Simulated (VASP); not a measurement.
Input of a VASP 6.6.1 run:

File INCAR:

```
PREC = Accurate
ENCUT = 520
EDIFF = 1E-6
ISMEAR = 0
SIGMA = 0.15
LREAL = False
LASPH = True
NELM = 80
ALGO = Normal
ISIF = 2
LWAVE = False
LCHARG = False
NBANDS = 104
```

File KPOINTS:

```
Automatic mesh
0
Gamma
  4 4 1
```

File POSCAR:

```
BRh12
1.0
    5.3740120000      0.0000000000      0.0000000000
    2.6870060000      4.6540310000      0.0000000000
    0.0000000000      0.0000000000     17.3878620000
Rh B
12 1
Direct
    0.1666666488      0.1666667025      0.0575113835
    0.6666666488      0.1666667025      0.0575113835
    0.1666667025      0.6666665950      0.0575113835
    0.6666667025      0.6666665950      0.0575113835
   -0.1595609912      0.3297036483      0.1778978347
    0.3389947945      0.3330863073      0.1790581844
   -0.1707528196      0.8353337139      0.1772450805
    0.3389950223      0.8277598495      0.1790698017
    0.0231594280     -0.0286925463      0.3006480038
    0.5056409787     -0.0029380982      0.3001363825
    0.0230766457      0.5053017481      0.3006398371
    0.5259715857      0.4868944792      0.3026475595
    0.9766707949      0.2615567021      0.3697929625
```

Potentials or basis: VASP PAW LDA potentials, release 64 (Rh_pv, B).

The run is started by

```bash
$ cat potpaw_LDA.64/Rh_pv/POTCAR potpaw_LDA.64/B/POTCAR > POTCAR
$ mpirun -np 1 vasp_std > vasp.out
```

(1) What does it give for the largest force?

(2) Predict the band gap on the k mesh.

Results:

(1) 0.763 eV/Å.

(2) zero (an odd number of electrons rules out a gap without spin polarisation).

Caveat: there is no dipole correction, which matters where the two faces differ.

The LDA single point behind this (13 atoms in its input) took 43 min of wall time on one MPI rank of Intel Xeon 8259CL. The host was shared with other jobs, which can slow a run.
